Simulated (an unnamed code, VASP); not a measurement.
## Pt: VASP beside the unnamed code

```
Pt
1.0
     2.77023    0.00000    0.00000
     0.00000    2.77023    0.00000
     0.00000    0.00000   31.67079
Pt
9
Direct
  0.00000 0.00000 0.25448
  0.50000 0.50000 0.31461
  0.00000 0.00000 0.37600
  0.50000 0.50000 0.43787
  0.00000 0.00000 0.50000
  0.50000 0.50000 0.56213
  0.00000 0.00000 0.62400
  0.50000 0.50000 0.68539
  0.00000 0.00000 0.74552
```

Alike in both runs: functional PBEsol; k mesh 12 × 12 × 1; no spin polarisation.

The unnamed code relaxed the structure, and its values are those at the end. VASP's run is a single point on that final structure, the one shown.

```csv
,VASP,unnamed code
version,VASP 6.6.1,unnamed code
potentials or method,"VASP PAW PBE potentials, release 64 (Pt)","plane-wave PAW, scalar-relativistic"
plane-wave cutoff (eV),520,420
occupations,"methfessel-paxton of order 1, width 0.1 eV","cold, width 0.1 eV"
valence electrons in the cell,90,162
```

VASP gave:

```
rms of the force components (eV/Å) : 0.005
```

**Question.** Which values does the unnamed code return?

**Answer.** rms of the force components (eV/Å): 0.001.

VASP's potentials were made for PBE, not for PBEsol. VASP's potentials hold 90 valence electrons a cell and the unnamed code's 162, so a difference there can come from the potentials and not from the codes.

Spin-orbit coupling is off throughout.

Cost of the runs:

- unnamed code: 50 s of wall time on 4 threads of an Intel Xeon at 2.7 GHz, started by `dft run input.yaml --threads 4 --pin off --max-ram 10240MiB --backend cpu --events-out ev --progress --plain --runs-dir out`.

Each run was timed once on a host shared with other jobs, which can slow it. The unnamed code's time covers its whole relaxation, of 5 steps. The unnamed code was a development build. These times show the scale of the cost.
